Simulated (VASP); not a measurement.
# LiBe16 (a cell with a defect): single point with PBE

The system is LiBe16 (a cell with a defect).

```xyz
17
Lattice="-2.2900 -3.9664 0.0000 3.4350 -1.9832 0.0000 0.0000 0.0000 7.1769" Properties=species:S:1:pos:R:3 pbc="T T T"
Be   -0.0605   -3.9592    0.2710
Be   -0.0203   -2.6286    1.8729
Be   -0.1061   -3.9022    3.7983
Be    0.5694   -3.1912    5.7275
Be   -1.2614   -1.9233   -0.0900
Be    2.2545   -2.6297    1.7369
Be   -1.3042   -1.9355    3.4000
Be    2.1514   -2.1716    5.3873
Be    1.0587   -1.9009    0.0963
Be    1.1288   -0.6353    1.8869
Be    1.1614   -1.9926    3.5178
Be    1.3145   -0.4472    5.6580
Be   -0.0410    0.0333    0.0206
Be    1.1451   -4.6278    1.7699
Be   -0.0685    0.0022    3.5008
Be    1.3993   -4.8181    5.2307
Li   -0.1793   -1.6264    5.0862
```

- Program: VASP 6.6.1
- Task: single point
- Functional: PBE
- Potentials or basis: VASP PAW PBE potentials, release 64 (Be, Li_sv)
- Cutoff: 520 eV
- k mesh: 4 × 4 × 3
- Occupations: gaussian, width 0.1 eV
- Spin: no spin polarisation

* Largest force: 0.367 eV/Å
* Band gap on the k mesh: zero (an odd number of electrons rules out a gap without spin polarisation)

Forces on the atoms (eV/Å):
```
Be  -0.005 -0.028 -0.013
Be  -0.039  0.036 -0.026
Be   0.026  0.002 -0.060
Be   0.270 -0.183  0.005
Be  -0.033 -0.012 -0.008
Be  -0.042  0.043 -0.020
Be   0.005  0.095  0.032
Be   0.040  0.183 -0.095
Be  -0.027  0.013 -0.067
Be  -0.024  0.033 -0.074
Be  -0.087  0.151  0.006
Be  -0.046  0.079 -0.078
Be  -0.006 -0.014  0.019
Be  -0.017 -0.023  0.050
Be   0.060 -0.131  0.062
Be   0.045 -0.065 -0.029
Li  -0.119 -0.180  0.297
```

Levels at points of the mesh, in eV from the Fermi level:
```csv
k point,band 14,band 15,band 16,band 17,band 18,band 19,band 20,band 21
"(0.00, 0.00, 0.00)",-3.41,-3.10,-0.77,-0.44,0.32,0.69,0.84,1.60
"(0.50, 0.00, 0.00)",-2.09,-2.07,-1.59,-0.88,-0.29,-0.16,0.41,0.65
"(0.00, 0.50, 0.00)",-3.51,-3.01,-2.56,-2.03,-0.22,0.47,1.26,1.40
"(0.50, 0.50, 0.00)",-1.21,-0.94,-0.88,-0.07,0.45,0.84,1.01,1.80
```

Run time: 2 min on 1 thread of Intel(R) Xeon(R) 6975P-C (Granite Rapids), with other jobs on the host, peak memory 0.26 GiB.

Caveat: the k points lie up to 0.40 Å⁻¹ apart, too coarse for converged energies and pressures of a metal.
